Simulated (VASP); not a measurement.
A run of VASP 6.6.1 is set up as follows.

POSCAR

```
LiBe16
1.0
   -2.2900000000     -3.9663960000      0.0000000000
    3.4350000000     -1.9831980000      0.0000000000
    0.0000000000      0.0000000000      7.1768600000
Be Li
16 1
Direct
    0.7482902725      0.4921361642     -0.0165880343
    0.5013460025      0.3295209158      0.2238341001
    0.7171011545      0.4677943650      0.4548085096
    0.5026276969      0.3687995417      0.7244657134
    0.4997798452      0.0050086886      0.0122943739
    0.2525758766      0.8423254024      0.2525674181
    0.4981336200     -0.0341560438      0.5115698230
    0.2842489923      0.8673167954      0.7815438785
    0.2555417667      0.4915969857     -0.0129872953
   -0.0014315112      0.3490316854      0.2292600106
    0.2797356646      0.4555670078      0.4564997785
    0.0084483325      0.2683638083      0.7591127596
    0.0022595857     -0.0147183548      0.0065754383
    0.7452584947      0.8425758233      0.2487837299
   -0.0078133647      0.0656504789      0.4765175857
    0.7210096637      0.8787630655      0.7793426373
    0.0009976231      0.6674391723      0.6182995070
```

INCAR.step1

```
ALGO = Normal
EDIFF = 1E-4
ENCUT = 520
GGA = PE
ISMEAR = 0
LASPH = T
LCHARG = F
LREAL = Auto
LWAVE = T
NBANDS = 32
NELM = 80
PREC = Accurate
SIGMA = 0.1
```

Contents of INCAR.step2:

```
ALGO = Normal
EDIFF = 1E-7
ENCUT = 520
ISIF = 2
ISMEAR = 0
ISTART = 1
LASPH = T
LCHARG = F
LMIXTAU = T
LREAL = Auto
LWAVE = F
METAGGA = R2SCAN
NBANDS = 32
NELM = 80
PREC = Accurate
SIGMA = 0.1
```

KPOINTS

```
k-points
0
Gamma
  5 5 3
```

Potentials or basis: VASP PAW PBE potentials, release 64 (Be, Li_sv).

Command:

```sh
$ cat potpaw_PBE.64/Be/POTCAR potpaw_PBE.64/Li_sv/POTCAR > POTCAR
$ cp INCAR.step1 INCAR
$ mpirun -np 1 vasp_std > vasp.out
$ cp INCAR.step2 INCAR
$ mpirun -np 1 vasp_std > vasp.out
```

(1) What does it give for the band gap on the k mesh?

(2) Predict the largest force.

Results:

(1) zero (an odd number of electrons rules out a gap without spin polarisation).

(2) 0.048 eV/Å.

Caveat: the PAW data sets were made with another functional, which shifts forces and pressure a little.

The r2SCAN single point behind this (17 atoms in its input) took 12 min (wall time) on one MPI rank of Intel Xeon Platinum 8488C (Sapphire Rapids). The host was shared with other jobs, which can slow a run.
